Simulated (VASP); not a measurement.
# Li2MgH: single point with PBE

The system is Li2MgH.

```xyz
4
Lattice="3.0743 0.0000 0.0000 -1.5372 2.6625 0.0000 0.0000 0.0000 7.9783" Properties=species:S:1:pos:R:3 pbc="T T T"
Li    0.0000    0.0000    7.8685
Li    0.0000    1.7750    5.4084
Mg    0.0000    0.0000    2.9808
H     0.0000    1.7750    7.2246
```

```
Program                : VASP 6.6.1
Task                   : single point
Functional             : PBE
Potentials or basis    : VASP PAW PBE potentials, release 64 (Li_sv, Mg, H)
Cutoff                 : 520 eV
k mesh                 : 18 × 18 × 6
Occupations            : gaussian, width 0.1 eV
Spin                   : no spin polarisation
Dipole correction      : no
Further INCAR settings : ALGO = Normal; EDIFF = 1e-06; NBANDS = 12
```

```json
{
  "Largest force": "0.007 eV/Å"
}
```

Forces in eV/Å, atoms in the order of the input:
```
Li   0.000  0.000  0.007
Li   0.000  0.000 -0.004
Mg   0.000  0.000  0.000
H    0.000  0.000 -0.002
```

Levels at points of the mesh, in eV from the Fermi level:
| k point | band 1 | band 2 | band 3 | band 4 | band 5 | band 6 | band 7 | band 8 | band 9 | band 10 |
| --- | --- | --- | --- | --- | --- | --- | --- | --- | --- | --- |
| (0.00, 0.00, 0.00) | -46.63 | -46.58 | -6.08 | -5.16 | -2.39 | 2.59 | 3.35 | 10.84 | 11.77 | 11.77 |
| (0.50, 0.00, 0.00) | -46.62 | -46.57 | -3.78 | -0.88 | -0.41 | 1.28 | 2.53 | 3.03 | 6.81 | 7.34 |
| (0.00, 0.00, 0.50) | -46.63 | -46.58 | -5.89 | -5.51 | -1.67 | 0.50 | 6.59 | 8.10 | 11.87 | 11.87 |
| (0.50, 0.00, 0.50) | -46.62 | -46.57 | -3.78 | -0.80 | -0.45 | 0.81 | 3.12 | 4.28 | 4.76 | 5.70 |

Wall time 76 s on 1 thread of Intel(R) Xeon(R) Platinum 8488C (Sapphire Rapids), on a shared host, peak memory 0.3 GiB.
